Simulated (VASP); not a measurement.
# MgSe (P6_3mc) in VASP: single point with HSE06

Aim: the single point of MgSe with HSE06.

Everything below comes from runs of VASP 6.6.1. Logs are shortened: lines on timing, memory, paths and dates and some standing lists are left out, and cuts for length are marked.

## (1) The cell of the first run

The structure is hexagonal, space group P6_3mc (No. 186). Conventional cell: a = 4.223 Å, b = 4.223 Å, c = 6.812 Å, α = 90.00°, β = 90.00°, γ = 120.00°. Within 3.4 Å of Mg (site symmetry 3m) lie 4 Se at 2.57 to 2.58 Å. Se (site symmetry 3m) has 4 Mg at 2.57 to 2.58 Å within 3.4 Å.

## (2) Single point, HSE06

POSCAR reads:

```
MgSe
1.0
    4.2228066797      0.0000000000      0.0000000000
   -2.1114033399      3.6570578599      0.0000000000
    0.0000000000      0.0000000000      6.8121621363
Mg Se
2 2
Direct
    0.3333333333      0.6666666667     -0.0019100016
    0.6666666667      0.3333333333      0.4980899984
    0.3333333333      0.6666666667      0.3769100016
    0.6666666667      0.3333333333      0.8769100016
```

INCAR.step1 reads:

```
SYSTEM = MgSe
ALGO = Normal
EDIFF = 1E-5
ENCUT = 520
GGA = PE
GGA_COMPAT = .False.
ISIF = 2
ISMEAR = 0
LASPH = .True.
LCHARG = .False.
LREAL = .False.
LWAVE = .True.
NBANDS = 16
NELM = 120
PREC = Accurate
SIGMA = 0.01
```

INCAR.step2 reads:

```
SYSTEM = MgSe
ALGO = Normal
EDIFF = 1E-6
ENCUT = 520
GGA = PE
GGA_COMPAT = .False.
HFSCREEN = 0.2079
ISIF = 2
ISMEAR = 0
ISTART = 1
LASPH = .True.
LCHARG = .False.
LHFCALC = .True.
LREAL = .False.
LWAVE = .False.
NBANDS = 16
NELM = 120
PREC = Accurate
PRECFOCK = Normal
SIGMA = 0.01
```

KPOINTS reads:

```
k-points
0
Gamma
  6 6 4
  0 0 0
```

Potentials or basis: VASP PAW PBE potentials, release 64 (Mg, Se).

Command:

```
> cat potpaw_PBE.64/Mg/POTCAR potpaw_PBE.64/Se/POTCAR > POTCAR
> cp INCAR.step1 INCAR
> mpirun -np 1 vasp_std > vasp.out
> cp INCAR.step2 INCAR
> mpirun -np 1 vasp_std > vasp.out
```

OUTCAR:

```text
SYSTEM = MgSe
   EDIFF = 1E-6
   ENCUT = 520
   GGA = PE
   HFSCREEN = 0.2079
   ISIF = 2
   ISMEAR = 0
   ISTART = 1
   LASPH = .True.
   LHFCALC = .True.
   LREAL = .False.
   NELM = 120
   PREC = Accurate
   PRECFOCK = Normal

 ion  position               nearest neighbor table
   1  0.333  0.667  0.998-   4 2.57   4 2.57   4 2.57   3 2.58
   2  0.667  0.333  0.498-   3 2.57   3 2.57   3 2.57   4 2.58
   3  0.333  0.667  0.377-   2 2.57   2 2.57   2 2.57   1 2.58
   4  0.667  0.333  0.877-   1 2.57   1 2.57   1 2.57   2 2.58

  LATTYP: Found a hexagonal cell.
 ALAT       =     4.2228066797
 C/A-ratio  =     1.6131835182

  Lattice vectors:

 A1 = (   4.2228066797,   0.0000000000,   0.0000000000)
 A2 = (  -2.1114033399,   3.6570578599,   0.0000000000)
 A3 = (   0.0000000000,   0.0000000000,   6.8121621363)

Analysis of symmetry for initial positions (statically):
=====================================================================
 Subroutine PRICEL returns:
 Original cell was already a primitive cell.

 Routine SETGRP: Setting up the symmetry group for a
 hexagonal supercell.

 Subroutine GETGRP returns: Found 12 space group operations
 (whereof  6 operations were pure point group operations)
 out of a pool of 24 trial point group operations.

The static configuration has the point symmetry C_3v.
 The point group associated with its full space group is C_6v.

Analysis of symmetry for dynamics (positions and initial velocities):
=====================================================================
 Subroutine PRICEL returns:
 Original cell was already a primitive cell.

 Routine SETGRP: Setting up the symmetry group for a
 hexagonal supercell.

 Subroutine GETGRP returns: Found 12 space group operations
 (whereof  6 operations were pure point group operations)
 out of a pool of 24 trial point group operations.

The dynamic configuration has the point symmetry C_3v.
 The point group associated with its full space group is C_6v.

 Subroutine INISYM returns: Found 12 space group operations
 (whereof  6 operations are pure point group operations),
 and found     1 'primitive' translations

----------------------------------------------------------------------------------------

                                     Primitive cell

  volume of cell :     105.2005

  direct lattice vectors                    reciprocal lattice vectors
     4.222806680  0.000000000  0.000000000     0.236809325  0.136721928  0.000000000
    -2.111403340  3.657057860  0.000000000     0.000000000  0.273443855  0.000000000
     0.000000000  0.000000000  6.812162136     0.000000000  0.000000000  0.146796271

  length of vectors
     4.222806680  4.222806680  6.812162136     0.273443855  0.273443855  0.146796271

  position of ions in fractional coordinates (direct lattice)
     0.333333333  0.666666667  0.998089998
     0.666666667  0.333333333  0.498089998
     0.333333333  0.666666667  0.376910002
     0.666666667  0.333333333  0.876910002

  ion indices of the primitive-cell ions
   primitive index   ion index
                 1           1
                 2           2
                 3           3
                 4           4

----------------------------------------------------------------------------------------

 KPOINTS: k-points

Automatic generation of k-mesh.
 Grid dimensions read from file:
 generate k-points for:    6    6    4

 Generating k-lattice:

  Cartesian coordinates                     Fractional coordinates (reciprocal lattice)
     0.039468221  0.022786988  0.000000000     0.166666667  0.000000000  0.000000000
     0.000000000  0.045573976  0.000000000     0.000000000  0.166666667  0.000000000
     0.000000000  0.000000000  0.036699068     0.000000000  0.000000000  0.250000000

  Length of vectors
     0.045573976  0.045573976  0.036699068

  Shift w.r.t. Gamma in fractional coordinates (k-lattice)
     0.000000000  0.000000000  0.000000000

 Subroutine IBZKPT returns following result:
 ===========================================

 Found     21 irreducible k-points:

 Following reciprocal coordinates:
            Coordinates               Weight
  0.000000  0.000000  0.000000      1.000000
  0.166667  0.000000  0.000000      6.000000
  0.333333  0.000000  0.000000      6.000000
  0.500000  0.000000  0.000000      3.000000
  0.166667  0.166667  0.000000      6.000000
  0.333333  0.166667  0.000000     12.000000
[... 13 lines left out ...]
  0.333333  0.166667  0.500000     12.000000
  0.333333  0.333333  0.500000      2.000000
   k-points           NKPTS =     21   k-points in BZ     NKDIM =    144   number of bands    NBANDS=     16
   number of dos      NEDOS =    301   number of ions     NIONS =      4
   total plane-waves  NPLWV =  55296
   dimension x,y,z NGX =    32 NGY =   32 NGZ =   54
   dimension x,y,z NGXF=    64 NGYF=   64 NGZF=  108
   ions per type =               2   2
   NGX,Y,Z   is equivalent  to a cutoff of  12.60, 12.60, 13.18 a.u.
   NGXF,Y,Z  is equivalent  to a cutoff of  25.20, 25.20, 26.36 a.u.
 SYSTEM =  MgSe
   PREC   = accura    normal or accurate (medium, high low for compatibility)
   ISTART =      1    job   : 0-new  1-cont  2-samecut
   ICHARG =      0    charge: 1-file 2-atom 10-const
   ISPIN  =      1    spin polarized calculation?
   LNONCOLLINEAR =      F non collinear calculations
   LSORBIT =      F    spin-orbit coupling
   LASPH  =      T    aspherical Exc in radial PAW
   ENCUT  =  520.0 eV  38.22 Ry    6.18 a.u.   7.85  7.85 12.67*2*pi/ulx,y,z
   NELM   =    120;   NELMIN=  2; NELMDL=  0     # of ELM steps
   EDIFF  = 0.1E-05   stopping-criterion for ELM
   LREAL  =      F    real-space projection
   EDIFFG = 0.1E-04   stopping-criterion for IOM
   NSW    =      0    number of steps for IOM
   IBRION =     -1    ionic relax: 0-MD 1-quasi-New 2-CG
   NFREE  =      0    steps in history (QN), initial steepest desc. (CG)
   ISIF   =      2    stress and relaxation
   ISYM   =      3    0-nonsym 1-usesym 2-fastsym
   POTIM  = 0.5000    time-step for ionic-motion
   TEBEG  =    0.0;   TEEND  =   0.0 temperature during run
   PSTRESS=    0.0 pullay stress
   NELECT =      16.0000    total number of electrons
   NUPDOWN=      -1.0000    fix difference up-down
   EMIN   =  10.00;   EMAX   =-10.00  energy-range for DOS
   EFERMI =   0.00;   METHOD = LEGACY
   ISMEAR =     0;   SIGMA  =   0.01  broadening in eV -4-tet -1-fermi 0-gaus
   EFERMI_NEDOS =   21; number of points for ismear=-14 and -15
   IALGO  =     38    algorithm
   IMIX   =      1    mixing-type and parameters
     AMIX     =   0.40;   BMIX     =  1.00
     AMIX_MAG =   1.60;   BMIX_MAG =  1.00
  volume/ion in A,a.u.               =      26.30       177.48
  Fermi-wavevector in a.u.,A,eV,Ry     =   0.873861  1.651357 10.389849  0.763632
  Thomas-Fermi vector in A             =   1.993311
   LORBIT       =      0    0 simple, 1 ext, 2 COOP (PROOUT), +10 PAW based schemes
   GGA     = PE    functional components
   LHFCALC =     T    Hartree Fock is set to
   PRECFOCK=normal    Normal, Fast or Accurate (Low or Medium for compatibility)
   ENCUT4O =  -1.0   cutoff for four orbital integrals eV
   NKREDX  =     1    reduce k-point grid by
   NKREDY  =     1    reduce k-point grid by
   NKREDZ  =     1    reduce k-point grid by
   AEXX    =    0.2500 exact exchange contribution
   HFSCREEN=    0.2079 screening length (either q_TF or 0.3 A-1)
   HFSCREENC=   0.2079 screening length for correlation (either q_TF or 0.3 A-1)
   ENCUTFOCK=  -1.0 apply spherical cutoff to Coloumb kernel
   IVDW    =     0    specifies the selected vdW correction
   LEPSILON=     F    determine dielectric tensor
   LRPA    =     F    only Hartree local field effects (RPA)
 non-spin polarized calculation
 Gauss-broadening in eV      SIGMA  =   0.01
  energy-cutoff  :      520.00
  volume of cell :      105.20
 maximum number of plane-waves:      2850
 NGX is ok and might be reduce to    32
  NGX = 24; NGY = 24; NGZ = 40

 number of electron      16.0000000 magnetization

 Free energy of the ion-electron system (eV)
  ---------------------------------------------------
  ext. energy  EPLUGINS =         0.00000000
  ---------------------------------------------------
  free energy    TOTEN  =       -17.60867223 eV

  energy without entropy =      -17.60867223  energy(sigma->0) =      -17.60867223

 E-fermi :   0.1431     XC(G=0):  -6.8498

 val. band max:        0.0721245933   @ k =   0.0000   0.0000   0.0000
 cond. band min:       3.6911651921   @ k =   0.0000   0.0000   0.0000
 fundamental gap:      3.6190405988
 Fermi energy:         0.1431154177

 k-point     1 :       0.0000    0.0000    0.0000
  band No.  band energies     occupation
      1     -12.6901      2.00000
      2     -12.0328      2.00000
      3      -3.4533      2.00000
      4      -0.4853      2.00000
      5      -0.4853      2.00000
      6      -0.0009      2.00000
[... 8 lines left out ...]
     15       9.0204      0.00000
     16       9.9402      0.00000

 k-point     2 :       0.1667    0.0000    0.0000
  band No.  band energies     occupation
      1     -12.5645      2.00000
      2     -11.9705      2.00000
      3      -3.2321      2.00000
      4      -1.3435      2.00000
      5      -0.9226      2.00000
      6      -0.7193      2.00000
[... 8 lines left out ...]
     15       9.0371      0.00000
     16       9.3734      0.00000

 k-point     3 :       0.3333    0.0000    0.0000
  band No.  band energies     occupation
      1     -12.2689      2.00000
      2     -11.8647      2.00000
      3      -2.8263      2.00000
      4      -2.4490      2.00000
      5      -2.1076      2.00000
      6      -1.0931      2.00000
[... 8 lines left out ...]
     15       9.3081      0.00000
     16      10.7060      0.00000
[... 305 lines left out ...]
 k-point    20 :       0.3333    0.1667    0.5000
  band No.  band energies     occupation
      1     -11.9591      2.00000
      2     -11.9591      2.00000
      3      -3.1164      2.00000
      4      -3.1164      2.00000
      5      -1.4633      2.00000
      6      -1.4633      2.00000
[... 8 lines left out ...]
     15      10.0410      0.00000
     16      10.0410      0.00000

 k-point    21 :       0.3333    0.3333    0.5000
  band No.  band energies     occupation
      1     -11.9009      2.00000
      2     -11.9009      2.00000
      3      -3.0167      2.00000
      4      -3.0167      2.00000
      5      -2.0454      2.00000
      6      -2.0454      2.00000
[... 8 lines left out ...]
     15       9.9484      0.00000
     16       9.9484      0.00000

------------------------ aborting loop because EDIFF is reached ----------------------------------------

  FORCE on cell =-STRESS in cart. coord.  units (eV):
  Direction    XX          YY          ZZ          XY          YZ          ZX
  --------------------------------------------------------------------------------------
  -------------------------------------------------------------------------------------
  Total       -0.0365833     -0.0365833     -0.0582330      0.0000000      0.0000000      0.0000000
  in kB       -0.5571545     -0.5571545     -0.8868734      0.0000000      0.0000000      0.0000000
  external PRESSURE =      -0.6670608 kB  Pullay stress =       0.0000000 kB

 VOLUME and BASIS-vectors are now :
 -----------------------------------------------------------------------------
  energy-cutoff  :      520.00
  volume of cell :      105.20
      direct lattice vectors                 reciprocal lattice vectors
     4.222806680  0.000000000  0.000000000     0.236809325  0.136721928  0.000000000
    -2.111403340  3.657057860  0.000000000     0.000000000  0.273443855  0.000000000
     0.000000000  0.000000000  6.812162136     0.000000000  0.000000000  0.146796271

 POSITION                                       TOTAL-FORCE (eV/Angst)
 -----------------------------------------------------------------------------------
     -0.00000      2.43804      6.79915         0.000000     -0.000000     -0.001701
      2.11140      1.21902      3.39307         0.000000     -0.000000     -0.001701
     -0.00000      2.43804      2.56757        -0.000000      0.000000      0.001701
      2.11140      1.21902      5.97365         0.000000     -0.000000      0.001701
 -----------------------------------------------------------------------------------
    total drift:                                0.000000     -0.000001     -0.000316

  FREE ENERGIE OF THE ION-ELECTRON SYSTEM (eV)
  ---------------------------------------------------
  free  energy   TOTEN  =       -17.6086722299 eV

  energy  without entropy=      -17.6086722299  energy(sigma->0) =      -17.60867223
```

Run time: 90 min. Hardware: 1 thread of Intel Xeon 8259CL, shared host; peak memory 0.39 GiB.

Results:

- Free energy: -17.6087 eV
- Pressure: -0.1 GPa
- Band gap on the k mesh: 3.62 eV

Caveat: the PAW data sets were made with another functional, which shifts forces and pressure a little.
